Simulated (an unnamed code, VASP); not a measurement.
# MgF2 in VASP and in the unnamed code

```
CELL_PARAMETERS angstrom
4.53149 0.00000 0.00000
0.00000 4.53149 0.00000
0.00000 0.00000 2.98711
ATOMIC_POSITIONS crystal
Mg 0.00000 0.00000 0.00000
Mg 0.50000 0.50000 0.50000
F 0.30294 0.30294 0.00000
F 0.19706 0.80294 0.50000
F 0.69706 0.69706 0.00000
F 0.80294 0.19706 0.50000
```

Alike in both runs: task relaxation of the atoms; functional r2SCAN; k mesh 6 × 6 × 10; occupations fermi-dirac, width 0.02 eV; no spin polarisation.

|  | VASP | unnamed code |
| --- | --- | --- |
| version | VASP 6.6.1 | unnamed code |
| potentials or method | VASP PAW PBE potentials, release 64 (Mg, F) | PAW plane waves |
| plane-wave cutoff (eV) | 580 | 500 |
| valence electrons in the cell | 32 | 48 |

The unnamed code gave:

```
gap on the k mesh at the Fermi level, each at its own relaxed structure (eV) : 8.51
```

Q: Which values does VASP return?

A: gap on the k mesh at the Fermi level, each at its own relaxed structure (eV): 8.46.

VASP's potentials were made for PBE, not for r2SCAN. VASP's potentials hold 32 valence electrons a cell and the unnamed code's 48, so a difference there can come from the potentials and not from the codes. The unnamed code's warnings: stress scf threshold loose.

Cost of the runs:

- unnamed code: 9.2 s of wall time on 2 threads of an AMD EPYC 9R45 (Zen 5), started by `dft run input.yaml --threads 2 --pin off --max-ram 5632MiB --backend cpu --events-out ev --progress --plain --runs-dir out`.

Each run was timed once on a shared host, so it is rough. The unnamed code's time covers its whole relaxation, of 4 steps. The unnamed code was a development build. These times show the scale of the cost.
